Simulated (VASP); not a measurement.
# BaTiO3 (Pm-3m) in VASP: notebook

BaTiO3 is run at these levels: r2SCAN+rVV10; tasks: single point.

Program: VASP 6.6.1. These are calculated values, not measurements. Logs are shortened: lines on timing, memory, paths and dates and some standing lists are left out, and cuts for length are marked.

**1. The cell of the first run**

Symmetry: Pm-3m, No. 221, cubic system. The conventional cell has a = 3.983 Å, b = 3.983 Å, c = 3.983 Å, α = 90.00°, β = 90.00°, γ = 90.00°. Within 3.7 Å of Ba (site symmetry m-3m) lie 12 O at 2.82 Å and 8 Ti at 3.45 Å. Ti (site symmetry m-3m) has 6 O at 1.99 Å within 2.6 Å. O (site symmetry 4/mmm) has 2 Ti at 1.99 Å within 2.6 Å.

**2. Single point, r2SCAN+rVV10**

POSCAR

```
BaTiO3
1.0
    3.9829293422      0.0000000000      0.0000000000
    0.0000000000      3.9829293422      0.0000000000
    0.0000000000      0.0000000000      3.9829293422
Ba Ti O
1 1 3
Direct
    0.0000000000      0.0000000000      0.0000000000
    0.5000000000      0.5000000000      0.5000000000
    0.5000000000      0.5000000000      0.0000000000
    0.0000000000      0.5000000000      0.5000000000
    0.5000000000      0.0000000000      0.5000000000
```

INCAR.step1

```
ALGO = Normal
EDIFF = 1E-5
ENCUT = 660
GGA = PE
GGA_COMPAT = F
ISMEAR = 0
LASPH = T
LCHARG = F
LREAL = F
LWAVE = T
NBANDS = 28
NELM = 120
PREC = Accurate
SIGMA = 0.02
```

INCAR.step2

```
ALGO = Normal
BPARAM = 11.95
CPARAM = 0.0093
EDIFF = 1E-6
ENCUT = 660
GGA_COMPAT = F
ISIF = 2
ISMEAR = 0
ISTART = 1
IVDW_NL = 2
LASPH = T
LCHARG = T
LELF = T
LMIXTAU = T
LREAL = F
LUSE_VDW = T
LVHAR = T
LWAVE = F
METAGGA = R2SCAN
NBANDS = 28
NELM = 120
PREC = Accurate
SIGMA = 0.02
```

KPOINTS

```
k-points
0
Gamma
  8 8 8
```

Potentials or basis: VASP PAW PBE potentials, release 64 (Ba_sv, Ti_sv, O).

The run is started by

```console
> cat potpaw_PBE.64/Ba_sv/POTCAR potpaw_PBE.64/Ti_sv/POTCAR potpaw_PBE.64/O/POTCAR > POTCAR
> cp INCAR.step1 INCAR
> mpirun -np 1 vasp_std > vasp.out
> cp INCAR.step2 INCAR
> mpirun -np 1 vasp_std > vasp.out
```

OUTCAR:

```text
BPARAM = 11.95
   EDIFF = 1E-6
   ENCUT = 660
   ISIF = 2
   ISMEAR = 0
   ISTART = 1
   IVDW_NL = 2
   LASPH = T
   LREAL = F
   METAGGA = R2SCAN
   NELM = 120
   PREC = Accurate

 ion  position               nearest neighbor table
   1  0.000  0.000  0.000-   3 2.82   4 2.82   5 2.82   4 2.82   5 2.82   3 2.82   4 2.82   4 2.82
                             3 2.82   5 2.82   5 2.82   3 2.82   2 3.45   2 3.45   2 3.45   2 3.45
   2  0.500  0.500  0.500-   3 1.99   4 1.99   5 1.99   3 1.99   5 1.99   4 1.99   1 3.45   1 3.45
                             1 3.45   1 3.45   1 3.45   1 3.45   1 3.45   1 3.45
   3  0.500  0.500  0.000-   2 1.99   2 1.99   1 2.82   1 2.82   1 2.82   1 2.82
   4  0.000  0.500  0.500-   2 1.99   2 1.99   1 2.82   1 2.82   1 2.82   1 2.82
   5  0.500  0.000  0.500-   2 1.99   2 1.99   1 2.82   1 2.82   1 2.82   1 2.82

  LATTYP: Found a simple cubic cell.
 ALAT       =     3.9829293422

  Lattice vectors:

 A1 = (   3.9829293422,   0.0000000000,   0.0000000000)
 A2 = (   0.0000000000,   3.9829293422,   0.0000000000)
 A3 = (   0.0000000000,   0.0000000000,   3.9829293422)

Analysis of symmetry for initial positions (statically):
=====================================================================
 Subroutine PRICEL returns:
 Original cell was already a primitive cell.

 Routine SETGRP: Setting up the symmetry group for a
 simple cubic supercell.

 Subroutine GETGRP returns: Found 48 space group operations
 (whereof 48 operations were pure point group operations)
 out of a pool of 48 trial point group operations.

The static configuration has the point symmetry O_h .

Analysis of symmetry for dynamics (positions and initial velocities):
=====================================================================
 Subroutine PRICEL returns:
 Original cell was already a primitive cell.

 Routine SETGRP: Setting up the symmetry group for a
 simple cubic supercell.

 Subroutine GETGRP returns: Found 48 space group operations
 (whereof 48 operations were pure point group operations)
 out of a pool of 48 trial point group operations.

The dynamic configuration has the point symmetry O_h .

 Subroutine INISYM returns: Found 48 space group operations
 (whereof 48 operations are pure point group operations),
 and found     1 'primitive' translations

----------------------------------------------------------------------------------------

                                     Primitive cell

  volume of cell :      63.1841

  direct lattice vectors                    reciprocal lattice vectors
     3.982929342  0.000000000  0.000000000     0.251071489  0.000000000  0.000000000
     0.000000000  3.982929342  0.000000000     0.000000000  0.251071489  0.000000000
     0.000000000  0.000000000  3.982929342     0.000000000  0.000000000  0.251071489

  length of vectors
     3.982929342  3.982929342  3.982929342     0.251071489  0.251071489  0.251071489

  position of ions in fractional coordinates (direct lattice)
     0.000000000  0.000000000  0.000000000
     0.500000000  0.500000000  0.500000000
     0.500000000  0.500000000  0.000000000
     0.000000000  0.500000000  0.500000000
     0.500000000  0.000000000  0.500000000

  ion indices of the primitive-cell ions
   primitive index   ion index
                 1           1
                 2           2
                 3           3
                 4           4
                 5           5

----------------------------------------------------------------------------------------

 KPOINTS: k-points

Automatic generation of k-mesh.
 Grid dimensions read from file:
 generate k-points for:    8    8    8

 Generating k-lattice:

  Cartesian coordinates                     Fractional coordinates (reciprocal lattice)
     0.031383936  0.000000000  0.000000000     0.125000000  0.000000000  0.000000000
     0.000000000  0.031383936  0.000000000     0.000000000  0.125000000  0.000000000
     0.000000000  0.000000000  0.031383936     0.000000000  0.000000000  0.125000000

  Length of vectors
     0.031383936  0.031383936  0.031383936

  Shift w.r.t. Gamma in fractional coordinates (k-lattice)
     0.000000000  0.000000000  0.000000000

 Subroutine IBZKPT returns following result:
 ===========================================

 Found     35 irreducible k-points:

 Following reciprocal coordinates:
            Coordinates               Weight
  0.000000  0.000000  0.000000      1.000000
  0.125000  0.000000  0.000000      6.000000
  0.250000  0.000000  0.000000      6.000000
  0.375000  0.000000  0.000000      6.000000
  0.500000  0.000000  0.000000      3.000000
  0.125000  0.125000  0.000000     12.000000
[... 16 lines left out ...]
  0.375000  0.375000  0.125000     24.000000
  0.500000  0.375000  0.125000     24.000000
 [... further k-points ...]
   k-points           NKPTS =     35   k-points in BZ     NKDIM =     35   number of bands    NBANDS=     28
   number of dos      NEDOS =    301   number of ions     NIONS =      5
   total plane-waves  NPLWV =  46656
   dimension x,y,z NGX =    36 NGY =   36 NGZ =   36
   dimension x,y,z NGXF=    72 NGYF=   72 NGZF=   72
   ions per type =               1   1   3
   NGX,Y,Z   is equivalent  to a cutoff of  15.03, 15.03, 15.03 a.u.
   NGXF,Y,Z  is equivalent  to a cutoff of  30.05, 30.05, 30.05 a.u.
 SYSTEM =  unknown system
   PREC   = accura    normal or accurate (medium, high low for compatibility)
   ISTART =      1    job   : 0-new  1-cont  2-samecut
   ICHARG =      0    charge: 1-file 2-atom 10-const
   ISPIN  =      1    spin polarized calculation?
   LNONCOLLINEAR =      F non collinear calculations
   LSORBIT =      F    spin-orbit coupling
   LASPH  =      T    aspherical Exc in radial PAW
   ENCUT  =  660.0 eV  48.51 Ry    6.96 a.u.   8.34  8.34  8.34*2*pi/ulx,y,z
   NELM   =    120;   NELMIN=  2; NELMDL=  0     # of ELM steps
   EDIFF  = 0.1E-05   stopping-criterion for ELM
   LREAL  =      F    real-space projection
   EDIFFG = 0.1E-04   stopping-criterion for IOM
   NSW    =      0    number of steps for IOM
   IBRION =     -1    ionic relax: 0-MD 1-quasi-New 2-CG
   NFREE  =      0    steps in history (QN), initial steepest desc. (CG)
   ISIF   =      2    stress and relaxation
   ISYM   =      2    0-nonsym 1-usesym 2-fastsym
   POTIM  = 0.5000    time-step for ionic-motion
   TEBEG  =    0.0;   TEEND  =   0.0 temperature during run
   PSTRESS=    0.0 pullay stress
   NELECT =      40.0000    total number of electrons
   NUPDOWN=      -1.0000    fix difference up-down
   EMIN   =  10.00;   EMAX   =-10.00  energy-range for DOS
   EFERMI =   0.00;   METHOD = LEGACY
   ISMEAR =     0;   SIGMA  =   0.02  broadening in eV -4-tet -1-fermi 0-gaus
   EFERMI_NEDOS =   21; number of points for ismear=-14 and -15
   IALGO  =     38    algorithm
   IMIX   =      4    mixing-type and parameters
     AMIX     =   0.40;   BMIX     =  1.00
     AMIX_MAG =   1.60;   BMIX_MAG =  1.00
  volume/ion in A,a.u.               =      12.64        85.28
  Fermi-wavevector in a.u.,A,eV,Ry     =   1.405699  2.656385 26.884958  1.975989
  Thomas-Fermi vector in A             =   2.528134
   LORBIT       =      0    0 simple, 1 ext, 2 COOP (PROOUT), +10 PAW based schemes
   METAGGA = R2SCAN    functional components
   LHFCALC =     F    Hartree Fock is set to
   AEXX    =    0.0000 exact exchange contribution
   IVDW_NL    =     2    kernel type
   BPARAM     =11.9500
   IVDW    =     0    specifies the selected vdW correction
   LEPSILON=     F    determine dielectric tensor
   LRPA    =     F    only Hartree local field effects (RPA)
 non-spin polarized calculation
 Gauss-broadening in eV      SIGMA  =   0.02
  energy-cutoff  :      660.00
  volume of cell :       63.18
 maximum number of plane-waves:      2469
 NGX is ok and might be reduce to    36
   NGX = 17   NGY = 17   NGZ = 17

 number of electron      40.0000000 magnetization

 Free energy of the ion-electron system (eV)
  ---------------------------------------------------
  ext. energy  EPLUGINS =         0.00000000
  ---------------------------------------------------
  free energy    TOTEN  =       -73.33668738 eV

  energy without entropy =      -73.33668738  energy(sigma->0) =      -73.33668738

 E-fermi :   3.8586     XC(G=0): -12.0519

 val. band max:        3.6314182752   @ k =   0.5000   0.5000   0.5000
 cond. band min:       5.7967928466   @ k =   0.0000   0.0000   0.0000
 fundamental gap:      2.1653745714
 Fermi energy:         3.8586083207

 k-point     1 :       0.0000    0.0000    0.0000
  band No.  band energies     occupation
      1     -55.1635      2.00000
      2     -30.3333      2.00000
      3     -30.3333      2.00000
      4     -30.3333      2.00000
      5     -21.7802      2.00000
      6     -14.2603      2.00000
[... 20 lines left out ...]
     27       9.2038      0.00000
     28      12.0508      0.00000

 k-point     2 :       0.1250    0.0000    0.0000
  band No.  band energies     occupation
      1     -55.1633      2.00000
      2     -30.3426      2.00000
      3     -30.3330      2.00000
      4     -30.3330      2.00000
      5     -21.7599      2.00000
      6     -14.2705      2.00000
[... 20 lines left out ...]
     27       9.5277      0.00000
     28      12.4314      0.00000

 k-point     3 :       0.2500    0.0000    0.0000
  band No.  band energies     occupation
      1     -55.1629      2.00000
      2     -30.3648      2.00000
      3     -30.3322      2.00000
      4     -30.3322      2.00000
      5     -21.7102      2.00000
      6     -14.3472      2.00000
[... 20 lines left out ...]
     27      10.3877      0.00000
     28      12.7376      0.00000

 k-point     4 :       0.3750    0.0000    0.0000
  band No.  band energies     occupation
      1     -55.1625      2.00000
      2     -30.3868      2.00000
      3     -30.3315      2.00000
      4     -30.3315      2.00000
      5     -21.6592      2.00000
      6     -14.4653      2.00000
[... 578 lines left out ...]
     27      12.7338      0.00000
     28      12.9395      0.00000

 k-point    23 :       0.3750    0.3750    0.1250
  band No.  band energies     occupation
      1     -55.1613      2.00000
      2     -30.3837      2.00000
      3     -30.3833      2.00000
      4     -30.3386      2.00000
      5     -21.5657      2.00000
      6     -14.0222      2.00000
[... 20 lines left out ...]
     27      12.6505      0.00000
     28      13.2758      0.00000

 k-point    24 :       0.5000    0.3750    0.1250
  band No.  band energies     occupation
      1     -55.1611      2.00000
      2     -30.3924      2.00000
      3     -30.3830      2.00000
      4     -30.3383      2.00000
      5     -21.5517      2.00000
      6     -13.9723      2.00000
[... 20 lines left out ...]
     27      12.5013      0.00000
     28      13.4346      0.00000

 [... further k-points ...]

------------------------ aborting loop because EDIFF is reached ----------------------------------------

  FORCE on cell =-STRESS in cart. coord.  units (eV):
  Direction    XX          YY          ZZ          XY          YZ          ZX
  --------------------------------------------------------------------------------------
  -------------------------------------------------------------------------------------
  Total        0.8178396      0.8178396      0.8178396     -0.0000000      0.0000000     -0.0000000
  in kB       20.7381942     20.7381942     20.7381942     -0.0000000      0.0000000     -0.0000000
  external PRESSURE =      20.7381942 kB  Pullay stress =       0.0000000 kB

 VOLUME and BASIS-vectors are now :
 -----------------------------------------------------------------------------
  energy-cutoff  :      660.00
  volume of cell :       63.18
      direct lattice vectors                 reciprocal lattice vectors
     3.982929342  0.000000000  0.000000000     0.251071489  0.000000000  0.000000000
     0.000000000  3.982929342  0.000000000     0.000000000  0.251071489  0.000000000
     0.000000000  0.000000000  3.982929342     0.000000000  0.000000000  0.251071489

 POSITION                                       TOTAL-FORCE (eV/Angst)
 -----------------------------------------------------------------------------------
      0.00000      0.00000      0.00000         0.000000      0.000000      0.000000
      1.99146      1.99146      1.99146         0.000000      0.000000      0.000000
      1.99146      1.99146      0.00000         0.000000      0.000000      0.000000
      0.00000      1.99146      1.99146         0.000000      0.000000      0.000000
      1.99146      0.00000      1.99146         0.000000      0.000000      0.000000
 -----------------------------------------------------------------------------------
    total drift:                                0.000000      0.000000      0.000000

  FREE ENERGIE OF THE ION-ELECTRON SYSTEM (eV)
  ---------------------------------------------------
  free  energy   TOTEN  =       -73.3366873847 eV

  energy  without entropy=      -73.3366873847  energy(sigma->0) =      -73.33668738
```

It took 6.4 min on 1 thread of Intel Xeon 8259CL, shared host; peak memory 0.45 GiB.

What came out:

```
Free energy            : -73.3367 eV
Pressure               : 2.1 GPa
Band gap on the k mesh : 2.17 eV (least direct gap 2.31 eV)
```

Caveat: the PAW data sets were made with another functional, which shifts forces and pressure a little; spin-orbit coupling is left out, which moves the levels of the heavy elements.

**3. Single point, r2SCAN+rVV10**

POSCAR is that of step 2.

INCAR.step1

```
SYSTEM = BaTiO3
PREC = Accurate
ENCUT = 660
ISMEAR = 0
SIGMA = 0.02
LREAL = .False.
LASPH = .True.
NELM = 120
NBANDS = 28
GGA = PE
ALGO = Normal
EDIFF = 1E-5
LWAVE = .True.
LCHARG = .False.
GGA_COMPAT = .False.
```

INCAR.step2

```
SYSTEM = BaTiO3
PREC = Accurate
ENCUT = 660
EDIFF = 1E-6
ISMEAR = 0
SIGMA = 0.02
LREAL = .False.
LASPH = .True.
NELM = 120
ALGO = Normal
ISIF = 2
LWAVE = .False.
LCHARG = .False.
METAGGA = R2SCAN
LMIXTAU = .True.
LUSE_VDW = .True.
IVDW_NL = 2
BPARAM = 11.95
CPARAM = 0.0093
NBANDS = 28
ISTART = 1
GGA_COMPAT = .False.
```

KPOINTS

```
Automatic mesh
0
Gamma
  8 8 8
  0 0 0
```

Potentials or basis: VASP PAW PBE potentials, release 64 (Ba_sv, Ti_sv, O).

The run is started by

```console
> cat potpaw_PBE.64/Ba_sv/POTCAR potpaw_PBE.64/Ti_sv/POTCAR potpaw_PBE.64/O/POTCAR > POTCAR
> cp INCAR.step1 INCAR
> mpirun -np 1 vasp_std > vasp.out
> cp INCAR.step2 INCAR
> mpirun -np 1 vasp_std > vasp.out
```

OUTCAR:

```text
SYSTEM = BaTiO3
   PREC = Accurate
   ENCUT = 660
   EDIFF = 1E-6
   ISMEAR = 0
   LREAL = .False.
   LASPH = .True.
   NELM = 120
   ISIF = 2
   METAGGA = R2SCAN
   IVDW_NL = 2
   BPARAM = 11.95
   ISTART = 1

 ion  position               nearest neighbor table
   1  0.000  0.000  0.000-   3 2.82   4 2.82   5 2.82   4 2.82   5 2.82   3 2.82   4 2.82   4 2.82
                             3 2.82   5 2.82   5 2.82   3 2.82   2 3.45   2 3.45   2 3.45   2 3.45
[... 956 lines left out ...]
  -------------------------------------------------------------------------------------
  Total        0.8178396      0.8178396      0.8178396     -0.0000000      0.0000000     -0.0000000
  in kB       20.7381942     20.7381942     20.7381942     -0.0000000      0.0000000     -0.0000000
  external PRESSURE =      20.7381942 kB  Pullay stress =       0.0000000 kB

 VOLUME and BASIS-vectors are now :
 -----------------------------------------------------------------------------
  energy-cutoff  :      660.00
  volume of cell :       63.18
      direct lattice vectors                 reciprocal lattice vectors
     3.982929342  0.000000000  0.000000000     0.251071489  0.000000000  0.000000000
     0.000000000  3.982929342  0.000000000     0.000000000  0.251071489  0.000000000
     0.000000000  0.000000000  3.982929342     0.000000000  0.000000000  0.251071489

 POSITION                                       TOTAL-FORCE (eV/Angst)
 -----------------------------------------------------------------------------------
      0.00000      0.00000      0.00000         0.000000      0.000000      0.000000
      1.99146      1.99146      1.99146         0.000000      0.000000      0.000000
      1.99146      1.99146      0.00000         0.000000      0.000000      0.000000
      0.00000      1.99146      1.99146         0.000000      0.000000      0.000000
      1.99146      0.00000      1.99146         0.000000      0.000000      0.000000
 -----------------------------------------------------------------------------------
    total drift:                                0.000000      0.000000      0.000000

  FREE ENERGIE OF THE ION-ELECTRON SYSTEM (eV)
  ---------------------------------------------------
  free  energy   TOTEN  =       -73.3366873847 eV

  energy  without entropy=      -73.3366873847  energy(sigma->0) =      -73.33668738
```

OUTCAR.step1:

```text
SYSTEM = BaTiO3
   PREC = Accurate
   ENCUT = 660
   ISMEAR = 0
   LREAL = .False.
   LASPH = .True.
[... 979 lines left out ...]
      1.99146      1.99146      0.00000         0.000000      0.000000      0.000000
      0.00000      1.99146      1.99146         0.000000      0.000000      0.000000
      1.99146      0.00000      1.99146         0.000000      0.000000      0.000000
 -----------------------------------------------------------------------------------
    total drift:                                0.000000      0.000000      0.000000

  FREE ENERGIE OF THE ION-ELECTRON SYSTEM (eV)
  ---------------------------------------------------
  free  energy   TOTEN  =       -39.9483599403 eV

  energy  without entropy=      -39.9483599403  energy(sigma->0) =      -39.94835994
```

Run time: 6.7 min. Hardware: 1 thread of Intel Xeon 8259CL, shared host; peak memory 0.45 GiB.

What came out:

* Free energy: -73.3367 eV
* Pressure: 2.1 GPa
* Band gap on the k mesh: 2.17 eV (least direct gap 2.31 eV)

Caveat: the PAW data sets were made with another functional, which shifts forces and pressure a little; spin-orbit coupling is left out, which moves the levels of the heavy elements. A k mesh can miss the band edges.
